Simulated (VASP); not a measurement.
Runs of VASP 6.6.1 on TaC. The structure is that of space group Fm-3m (No. 225), or close to it. The cells are those of the table. 

```tsv
task	cell	gap on the mesh (eV)	pressure (GPa)
single point	a = 3.140 Å, angles 60.0°, 2 atoms	none	(a)
single point	a = 3.155 Å, angles 60.0°, 2 atoms	none	1.1
relaxation of cell and atoms	relaxed from a = 3.144 Å, angles 60.0°, 2 atoms	none	0.0
relaxation of cell and atoms	relaxed to 5 GPa from a = 3.155 Å, angles 60.0°, 2 atoms	none	5.0
```

Alike in all rows: level r2SCAN; potentials or basis VASP PAW PBE potentials, release 64 (Ta_pv, C); no spin polarisation; k mesh 18 × 18 × 18; cutoff (eV) 660; smearing fermi-dirac 0.05 eV.

Problem. Estimate the missing entries.

Solution. (a) 6.2.

Caveats: the PAW data sets were made with another functional, which shifts forces and pressure a little; spin-orbit coupling is left out, which moves the levels of the heavy elements; an odd number of electrons without spin polarisation forces a metal; a magnetic or distorted state may lie lower; the cell stands under pressure (at least some runs); the cell is relaxed towards a set pressure, so the run minimises the enthalpy, not the energy (at least some runs).

A k mesh can miss the band edges, and the runs leave out spin-orbit coupling on Ta.

A gap of «none» marks levels without a gap at the run's occupations.

Wall times with 2 atoms in the input: r2SCAN single point (2 runs), 4.8 to 6 min each; r2SCAN cell relaxation (2 runs), 20 to 45 min each. They ran on one MPI rank of virtual AMD Turin. Launch command: `mpirun -np 1 vasp_std > vasp.out`. Each time covers all that its run computed. The hosts were shared, so the times are rough.
